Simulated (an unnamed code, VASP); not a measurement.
## Two plane-wave programs on KRhCl2F6

```
K F Rh Cl
1.0
     0.00000    4.11634    4.11634
     4.11634    0.00000    4.11634
     4.11634    4.11634    0.00000
K F Rh Cl
1 6 1 2
Direct
  0.50000 0.50000 0.50000
  0.77600 0.22400 0.22400
  0.22400 0.77600 0.22400
  0.22400 0.77600 0.77600
  0.77600 0.22400 0.77600
  0.22400 0.22400 0.77600
  0.77600 0.77600 0.22400
  0.00000 0.00000 0.00000
  0.25000 0.25000 0.25000
  0.75000 0.75000 0.75000
```

Alike in both runs: task single point; functional PBE; k mesh 4 × 4 × 4; occupations methfessel-paxton of order 1, width 0.005 eV; no spin polarisation.

```csv
,VASP,unnamed code
version,VASP 6.6.1,unnamed code
potentials or method,"VASP PAW PBE potentials, release 64 (K_sv, F, Rh_pv, Cl)",PAW plane waves
plane-wave cutoff (eV),520,420
valence electrons in the cell,80,82
```

|  | VASP | unnamed code | unnamed code less VASP |
| --- | --- | --- | --- |
| gap on the k mesh at the Fermi level (eV) | none | none | - |
| pressure (GPa) | 15.8 | 15.4 | -0.35 |
| rms of the force components (eV/Å) | 0.163 | 0.194 | +0.0317 |

Atom by atom the forces differ by 0.032 eV/Å (rms over components). A gap of «none» marks a metal or a gap that the smearing closes. VASP's potentials hold 80 valence electrons a cell and the unnamed code's 82, so a difference there can come from the potentials and not from the codes.
